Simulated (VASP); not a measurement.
Wanted: the native input for a VASP 6.6.1 run.

| Property | Result |
| --- | --- |
| Task | single point |
| Functional | PBE |
| Dispersion | D3(BJ) |
| Potentials or basis | VASP PAW PBE potentials, release 64 (P, In_d, N) |
| Cutoff | 520 eV |
| k mesh | 9 × 9 × 1 |
| Occupations | gaussian, width 0.05 eV |
| Spin | no spin polarisation |
| Dipole correction | yes |
| Further INCAR settings | ALGO = Normal; EDIFF = 1e-06; NBANDS = 32; NELMDL = -8 |

The structure of InPN lies in POSCAR:

```
InPN
1.0
    4.1676117152      0.0000000000      0.0000000000
   -2.0838058576      3.6092576185      0.0000000000
    0.0000000000      0.0000000000     22.7556022566
P In N
2 2 2
Direct
    0.0000000000      0.0000000000      0.1757808892
    0.3333333333      0.6666666667      0.3347508268
    0.3333333333      0.6666666667      0.2131655372
    0.6666666667      0.3333333333      0.3627942765
    0.6666666667      1.2222222222      0.5122080323
    0.6666666667      1.2222222222      0.5605477769
```

These files were run (other wordings do the same):

INCAR

```
SYSTEM = InPN
ALGO = Normal ; DIPOL = 0.5 0.5 0.360
EDIFF = 1E-6 ; ENCUT = 520
GGA = PE ; GGA_COMPAT = .False.
IDIPOL = 3 ; ISIF = 2
ISMEAR = 0 ; IVDW = 12
LASPH = .True. ; LCHARG = .True.
LDIPOL = .True. ; LELF = .True.
LREAL = .False. ; LVACPOTAV = .True.
LVHAR = .True. ; LWAVE = .False.
NBANDS = 32 ; NELM = 120
NELMDL = -8 ; PREC = Accurate
SIGMA = 0.05
```

KPOINTS

```
k-points
0
Gamma
  9 9 1
  0 0 0
```

Potentials or basis: VASP PAW PBE potentials, release 64 (P, In_d, N).

Run with:

```console
$ cat potpaw_PBE.64/P/POTCAR potpaw_PBE.64/In_d/POTCAR potpaw_PBE.64/N/POTCAR > POTCAR
$ mpirun -np 1 vasp_std > vasp.out
```

It gave:

The largest force is 2.283 eV/Å. The band gap on the k mesh is zero (filled and empty bands touch). The dispersion energy per atom is -0.155 eV.

Caveat: the standard files for N, O and F lose accuracy on very short bonds; spin-orbit coupling is left out, which moves the levels of the heavy elements.

Wall time 15 min on 1 thread of Oxide Virtual Turin-like Processor (shared host), peak memory 0.68 GiB.
